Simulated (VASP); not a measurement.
Write the native input for VASP 6.6.1 that does the following.

```
Task                   : relaxation of cell and atoms
Functional             : PBEsol
Potentials or basis    : VASP PAW PBE potentials, release 64 (Sn_d, Se)
Cutoff                 : 500 eV
k mesh                 : 6 × 6 × 4
Occupations            : gaussian, width 0.1 eV
Spin                   : no spin polarisation
Target pressure        : 25.8 GPa
Dipole correction      : no
Further INCAR settings : ALGO = Normal; EDIFF = 1e-07; IBRION = 2; EDIFFG = -0.05; NSW = 80; ISIF = 3
```

The structure of SnSe2 lies in POSCAR:

```
SnSe2
1.0
    3.5705124517      0.0000000000      0.0000000000
   -1.7852562259      3.0921544877      0.0000000000
    0.0000000000      0.0000000000      5.1555328880
Sn Se
1 2
Direct
    0.0000000000      0.0000000000      0.0000000000
    0.3333333333      0.6666666667      0.3059933163
    0.6666666667      0.3333333333      0.6940066837
```

The input as run:

INCAR

```
SYSTEM = SnSe2
ALGO = Normal
EDIFF = 1E-7
EDIFFG = -0.05
ENCUT = 500
GGA = PS
GGA_COMPAT = .False.
IBRION = 2
ISIF = 3
ISMEAR = 0
LASPH = .True.
LCHARG = .False.
LREAL = .False.
LWAVE = .False.
NELM = 120
NELMIN = 4
NSW = 80
PREC = Accurate
PSTRESS = 258.0
SIGMA = 0.1
```

KPOINTS

```
k-points
0
Gamma
  6 6 4
  0 0 0
```

Potentials or basis: VASP PAW PBE potentials, release 64 (Sn_d, Se).

The run is started by

```sh
$ cat potpaw_PBE.64/Sn_d/POTCAR potpaw_PBE.64/Se/POTCAR > POTCAR
$ mpirun -np 1 vasp_std > vasp.out
```

It gave:

| Property | Result |
| --- | --- |
| Relaxed volume | 19.01 Å³/atom |
| Relaxed cell | a = 3.572 Å, b = 3.572 Å, c = 5.159 Å, α = 90.00°, β = 90.00°, γ = 120.00° |
| Space group after relaxing (to 0.1 Å) | P-3m1 (No. 164) |
| Energy change on relaxing (the run minimises the enthalpy) | -5.4 meV/atom |
| Ionic steps | 3 |
| Pressure after relaxing | 25.7 GPa |
| Largest force after relaxing | 0.028 eV/Å |
| Band gap on the k mesh | zero (bands 13 and 14 overlap by 1.31 eV) |

Caveat: the cell is relaxed towards a set pressure, so the run minimises the enthalpy, not the energy; the PAW data sets were made with another functional, which shifts forces and pressure a little; spin-orbit coupling is left out, which moves the levels of the heavy elements; the relaxation stopped at a loose force limit of 0.05 eV/Å, so its end isn't a converged minimum.

It took 47 s on 1 thread of Intel Xeon 8481C, on a shared host, peak memory 0.19 GiB.
